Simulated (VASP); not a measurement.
The system is AlGaAs2.

```
Al As Ga
1.0
     4.01551    0.00000    0.00000
     0.00000    4.01551    0.00000
     0.00000    0.00000    5.66230
Al As Ga
1 2 1
Cartesian
  0.0000 0.0000 0.0000
  0.0000 2.0078 1.4115
  2.0078 0.0000 4.2509
  2.0078 2.0078 2.8312
```

Base run:

```yaml
Program: VASP 6.6.1
Functional: PBE
Potentials_or_basis: VASP PAW PBE potentials, release 64 (Al, As, Ga_d)
Cutoff: 520 eV
k_mesh: 6 × 6 × 4
Occupations: gaussian, width 0.01 eV
Spin: no spin polarisation
```

Its results: band gap on the k mesh 1.07 eV, direct; pressure 2.5 GPa; largest force 0.057 eV/Å.

Question: The run is repeated on the same cell with these changes: functional from PBE to r2SCAN. What comes out?

Answer: Band gap on the k mesh 1.46 eV, indirect (least direct gap 1.53 eV); pressure 0.0 GPa; largest force 0.014 eV/Å.

r2SCAN gives the wider gap, since meta-GGAs in the generalised Kohn-Sham scheme recover part of the derivative discontinuity.

Caveats: the PAW data sets were made with another functional, which shifts forces and pressure a little (some runs).

A k mesh can miss the band edges.

Wall time of the runs with 4 atoms in the input: PBE single point, 27 s; r2SCAN single point, 1.9 min. They ran on one MPI rank of AMD EPYC 9R45 (Zen 5). Launch command: `mpirun -np 1 vasp_std > vasp.out`. The times give a sense of scale, and aren't a controlled comparison. The hosts were shared with other jobs.
